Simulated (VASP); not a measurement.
NaTmI4:

```
CELL_PARAMETERS angstrom
6.20669 0.00000 0.00000
-3.10335 5.37515 0.00000
0.00000 0.00000 7.37616
ATOMIC_POSITIONS crystal
Na 0.00000 0.00000 0.50000
Tm 0.00000 0.00000 0.00000
I 0.33333 0.66667 0.00000
I 0.66667 0.33333 0.00000
I 0.33333 0.66667 0.50000
I 0.66667 0.33333 0.50000
```

The cell was built from a structure type or drawn by symmetry, and may not be a known phase.

```yaml
Program: VASP 6.6.1
Task: relaxation of cell and atoms
Functional: PBE
Potentials_or_basis: VASP PAW PBE potentials, release 64 (Na_pv, Tm_3, I), 4f in core
Cutoff: 500 eV
k_mesh: 3 × 3 × 4
Occupations: gaussian, width 0.1 eV
Spin: no spin polarisation
```

At the start: pressure -1.5 GPa; volume 41.01 Å³/atom.

Q: How do energy, volume and symmetry change on relaxing?

A: Over 9 steps the energy falls by 184.9 meV/atom and the volume is 45.86 Å³/atom (+11.8 %); space group P6/mmm (No. 191, to 0.1 Å) before and after.

The path:
| step | energy change (eV) | largest force (eV/Å) | pressure (GPa) | volume (Å³) |
| --- | --- | --- | --- | --- |
| 1 | 0.0000 | 0.0000 | -1.46 | 246.08 |
| 2 | -0.7192 | 0.0000 | 0.21 | 232.25 |
| 3 | -0.8375 | 0.0000 | 2.10 | 223.58 |
| 4 | -0.8423 | 0.0000 | 1.80 | 224.76 |
| 5 | -0.9942 | 0.0000 | 1.06 | 237.41 |
| 6 | -1.0802 | 0.0000 | 0.45 | 253.06 |
| 7 | -1.1057 | 0.0000 | -0.25 | 285.33 |
| 8 | -1.1090 | 0.0000 | -0.15 | 279.07 |
| 9 | -1.1097 | 0.0000 | -0.08 | 275.15 |

Final structure:
```yaml
crystal:
  lattice:
    - [5.84482, 0.00000, 0.00000]
    - [-2.92241, 5.06176, 0.00000]
    - [0.00000, 0.00000, 9.30021]
  atoms:
    - { symbol: Na, position: [0.00000, 0.00000, 0.50000] }
    - { symbol: Tm, position: [0.00000, 0.00000, 0.00000] }
    - { symbol: I, position: [0.33333, 0.66667, 0.00000] }
    - { symbol: I, position: [0.66667, 0.33333, 0.00000] }
    - { symbol: I, position: [0.33333, 0.66667, 0.50000] }
    - { symbol: I, position: [0.66667, 0.33333, 0.50000] }
```

Caveat: the k points lie up to 0.41 Å⁻¹ apart in the final cell, too coarse for converged energies and pressures of a metal; a cell axis changed by over 15 % at a fixed basis, so the end point is rough; the run has no spin polarisation.

The PBE cell relaxation behind this (6 atoms in its input) took 11 min (wall time) on one MPI rank of Intel Xeon Platinum 8488C (Sapphire Rapids). The command was `mpirun -np 1 vasp_std > vasp.out`. The host was shared with other jobs, which can slow a run.
